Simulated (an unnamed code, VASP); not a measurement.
## One calculation of Se, two programs

```
Se
1.0
     3.44661    0.00000    0.00000
    -1.72331    2.98486    0.00000
     0.00000    0.00000    5.59404
Se
2
Direct
  0.33333 0.66667 0.25000
  0.66667 0.33333 0.75000
```

Alike in both runs: task relaxation of cell and atoms; functional PBE; k mesh 6 × 6 × 4; occupations gaussian, width 0.1 eV; no spin polarisation.

```csv
,VASP,unnamed code
version,VASP 6.6.1,unnamed code
potentials or method,"VASP PAW PBE potentials, release 64 (Se), cutoff 600 eV","scalar-relativistic, plane waves, PAW"
valence electrons in the cell,12,32
```

|  | VASP | unnamed code | unnamed code less VASP |
| --- | --- | --- | --- |
| gap on the k mesh at the Fermi level, each at its own relaxed structure (eV) | none | none | - |
| relaxed volume (Å³/atom) | 22.02 | 21.94 | -0.079 |
| relaxed cell length with the largest relative difference (Å) | 3.608 | 3.599 | -0.0088 |

A gap of «none» marks a metal or a gap that the smearing closes. VASP's potentials hold 12 valence electrons a cell and the unnamed code's 32, so a difference there can come from the potentials and not from the codes.

Noted on VASP's run: the volume moved by over 15 %.
